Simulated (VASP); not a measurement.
AlAs, 2 atoms in the cell. The structure is orthorhombic, space group Imm2 (No. 44). Conventional cell: a = 4.003 Å, b = 4.003 Å, c = 5.661 Å, α = 90.00°, β = 90.00°, γ = 90.00°. Within 3.2 Å of Al (site symmetry mm2) lie 4 As at 2.45 to 2.46 Å. Within 3.2 Å of As (site symmetry mm2) lie 4 Al at 2.45 to 2.46 Å. 

* Program: VASP 6.6.1
* Task: single point
* Functional: PBE
* Potentials or basis: VASP PAW PBE potentials, release 64 (Al, As)
* Cutoff: 500 eV
* k mesh: 6 × 6 × 6
* Occupations: gaussian, width 0.01 eV
* Spin: no spin polarisation
* Dipole correction: no
* Further INCAR settings: ALGO = Normal; EDIFF = 1e-06; NBANDS = 11

Potentials or basis: VASP PAW PBE potentials, release 64 (Al, As).

Command:

```bash
$ cat potpaw_PBE.64/Al/POTCAR potpaw_PBE.64/As/POTCAR > POTCAR
$ mpirun -np 1 vasp_std > vasp.out
```

Hardware: 1 thread of Intel(R) Xeon(R) Platinum 8488C (Sapphire Rapids) (shared host).

Problem. How long does it take, and how much memory?

Solution. Run time: 14 s on 1 thread of Intel(R) Xeon(R) Platinum 8488C (Sapphire Rapids) (shared host), peak memory 0.18 GiB. Counts: scf iterations 12, k points 46.
